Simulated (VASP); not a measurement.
Input of a VASP 6.6.1 run:

The input INCAR:

```
  PREC = Accurate
  ENCUT = 520
  EDIFF = 1E-6
  ISMEAR = 0
  SIGMA = 0.1
  LREAL = Auto
  LASPH = T
  NELM = 100
  ALGO = Normal
  ISIF = 2
  LWAVE = F
  LCHARG = F
  LDIPOL = T
  IDIPOL = 3
  DIPOL = 0.5 0.5 0.321
  GGA = PE
  NBANDS = 44
```

KPOINTS

```
Automatic mesh
0
Gamma
  6 4 1
```

The input POSCAR:

```
Be24N
1.0
    4.5254381414      0.0000000000      0.0000000000
    0.0000000000      7.1336190818      0.0000000000
    0.0000000000      0.0000000000     19.8685529820
Be N
24 1
Direct
    0.0000000000      0.3750000000      0.2013231665
    0.0000000000      0.8750000000      0.2013231665
    0.5000000000      0.3750000000      0.2013231665
    0.5000000000      0.8750000000      0.2013231665
    0.2500000000      0.1250000000      0.2341987732
    0.2500000000      0.6250000000      0.2341987732
    0.7500000000      0.1250000000      0.2341987732
    0.7500000000      0.6250000000      0.2341987732
    0.2500000000      0.3750000000      0.2999499864
    0.2500000000      0.8750000000      0.2999499864
    0.7500000000      0.3750000000      0.2999499864
    0.7500000000      0.8750000000      0.2999499864
    0.0000000000      0.1250000000      0.3268353587
    0.0000000000      0.6250000000      0.3268353587
    0.5000000000      0.1250000000      0.3268353587
    0.5000000000      0.6250000000      0.3268353587
    0.0000000000      0.3750000000      0.3993099160
    0.0000000000      0.8750000000      0.3993099160
    0.5000000000      0.3750000000      0.3993099160
    0.5000000000      0.8750000000      0.3993099160
    0.2500000000      0.1250000000      0.4211958963
    0.2500000000      0.6250000000      0.4211958963
    0.7500000000      0.1250000000      0.4211958963
    0.7500000000      0.6250000000      0.4211958963
    0.4166666667      0.1250000000      0.4827728974
```

Potentials or basis: VASP PAW PBE potentials, release 64 (Be, N).

Run with:

```sh
$ cat potpaw_PBE.64/Be/POTCAR potpaw_PBE.64/N/POTCAR > POTCAR
$ mpirun -np 1 vasp_std > vasp.out
```

(1) Predict the band gap on the k mesh.

(2) What does it give for the largest force?

## Answers

(1) zero (an odd number of electrons rules out a gap without spin polarisation).

(2) 3.464 eV/Å.

Cost: the PBE single point behind this (25 atoms in its input) took 17 min of wall time on one MPI rank of Intel Xeon Platinum 8488C (Sapphire Rapids). The host was shared, so the time is rough.
